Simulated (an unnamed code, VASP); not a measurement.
# One calculation of K2Sr, two programs

```
K Sr
1.0
     7.04374    0.00000    0.00000
     0.00000    7.04374    0.00000
     0.00000    0.00000    4.53688
K Sr
4 2
Direct
  0.30600 0.30600 0.00000
  0.19400 0.80600 0.50000
  0.69400 0.69400 0.00000
  0.80600 0.19400 0.50000
  0.00000 0.00000 0.00000
  0.50000 0.50000 0.50000
```

Alike in both runs: task single point; functional PBE; k mesh 4 × 4 × 4; occupations gaussian, width 0.1 eV; no spin polarisation.

```csv
,VASP,unnamed code
version,VASP 6.6.1,unnamed code
potentials or method,"VASP PAW PBE potentials, release 64 (K_sv, Sr_sv)","scalar-relativistic, plane waves, PAW"
plane-wave cutoff (eV),520,420
valence electrons in the cell,56,56
```

VASP gave:

```
gap on the k mesh at the Fermi level (eV)                     : none
pressure (GPa)                                                : 9.0
traceless stress, the component that is largest in VASP (GPa) : 1.55
rms of the force components (eV/Å)                            : 0.332
```

What did the unnamed code give for the same quantities?

gap on the k mesh at the Fermi level (eV): none; pressure (GPa): 9.0; traceless stress, the component that is largest in VASP (GPa): 1.52; rms of the force components (eV/Å): 0.330.

Atom by atom the forces differ by 0.002 eV/Å (rms over components). A gap of «none» marks a metal or a gap that the smearing closes.

Time and hardware:

- unnamed code: 6.2 s of wall time on 1 thread of an Arm Neoverse V2, started by `dft run input.yaml --threads 1 --pin off --max-ram 2560MiB --backend cpu --events-out ev --progress --plain --runs-dir out`.

Each time is that of a single run on a host shared with other jobs, which can slow it. A run may also have computed things that aren't shown. The unnamed code was a development build.
